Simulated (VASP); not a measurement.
Input of a VASP 6.6.1 run:

The input INCAR:

```
PREC     = Accurate       # precision mode
ENCUT    = 500            # plane-wave cutoff, eV
EDIFF    = 1E-8           # SCF threshold, eV
ISMEAR   = -1             # smearing method
SIGMA    = 0.15           # smearing width, eV
LREAL    = False          # projectors in reciprocal space
LASPH    = True           # aspherical terms in the spheres
NELM     = 120            # most SCF steps
ALGO     = Normal         # electronic algorithm
ISIF     = 2              # what is computed and relaxed
LWAVE    = False          # write WAVECAR
LCHARG   = False          # write CHGCAR
NBANDS   = 35             # bands
IBRION   = 8              # ionic algorithm
NSW      = 1              # ionic steps
GGA_COMPAT= False        
KPAR     = 4
```

KPOINTS

```
regular mesh
0
Gamma
  12 12 4
```

File POSCAR:

```
Hf2S
1.0
    3.3128261880      0.0000000000      0.0000000000
   -1.6564130940      2.8689916372      0.0000000000
    0.0000000000      0.0000000000     11.6063249001
Hf S
4 2
Direct
    0.6666666667      0.3333333333      0.8988305117
    0.3333333333      0.6666666667      0.3988305117
    0.6666666667      0.3333333333      0.6011694883
    0.3333333333      0.6666666667      0.1011694883
    0.0000000000      0.0000000000      0.7500000000
    0.0000000000      0.0000000000      0.2500000000
```

Potentials or basis: VASP PAW LDA potentials, release 64 (Hf_pv, S).

The run is started by

```console
$ cat potpaw_LDA.64/Hf_pv/POTCAR potpaw_LDA.64/S/POTCAR > POTCAR
$ mpirun -np 4 vasp_std > vasp.out
```

What does it give for the highest phonon frequency at Γ, LO-TO splitting left out?

333 cm⁻¹.

Phonon frequencies in cm⁻¹ (negative: imaginary):
```
              q point                                                    frequencies
(0.000, 0.000, 0.000)  0 0 0 73 73 85 85 111 111 119 135 153 271 271 278 278 332 333
```

A run of the LDA phonon calculation behind this took 19 min of wall time on 4 MPI ranks of Intel Xeon Platinum 8488C (Sapphire Rapids). The host was shared with other jobs, which can slow a run.
